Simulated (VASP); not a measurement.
A run of VASP 6.6.1 is set up as follows.

Contents of INCAR:

```
SYSTEM = MgO
PREC = Accurate
ENCUT = 600
EDIFF = 1E-6
ISMEAR = 0
SIGMA = 0.01
LREAL = .FALSE.
LASPH = .TRUE.
NELM = 120
ALGO = Normal
ISIF = 2
LWAVE = .FALSE.
LCHARG = .TRUE.
GGA = CA
LELF = .TRUE.
LVHAR = .TRUE.
NBANDS = 11
GGA_COMPAT = .FALSE.
```

KPOINTS

```
Automatic mesh
0
G
  10 10 10
  0 0 0
```

The input POSCAR:

```
MgO
1.0
    0.0000000000      2.1021680256      2.1021680256
    2.1021680256      0.0000000000      2.1021680256
    2.1021680256      2.1021680256      0.0000000000
Mg O
1 1
Direct
    0.0000000000      0.0000000000      0.0000000000
    0.5000000000      0.5000000000      0.5000000000
```

Potentials or basis: VASP PAW LDA potentials, release 64 (Mg, O).

The run is started by

```console
$ cat potpaw_LDA.64/Mg/POTCAR potpaw_LDA.64/O/POTCAR > POTCAR
$ mpirun -np 1 vasp_std > vasp.out
```

Problem. Estimate the band gap on the k mesh.

Solution. 4.71 eV.

Problem. Predict the pressure.

Solution. -7.2 GPa.

Caveat: the cell stands under tension. LDA gaps usually lie below the measured ones, often by a third to a half.

The LDA single point behind this (2 atoms in its input) took 5.5 s of wall time on one MPI rank of Intel Xeon 8481C. The host was shared with other jobs.
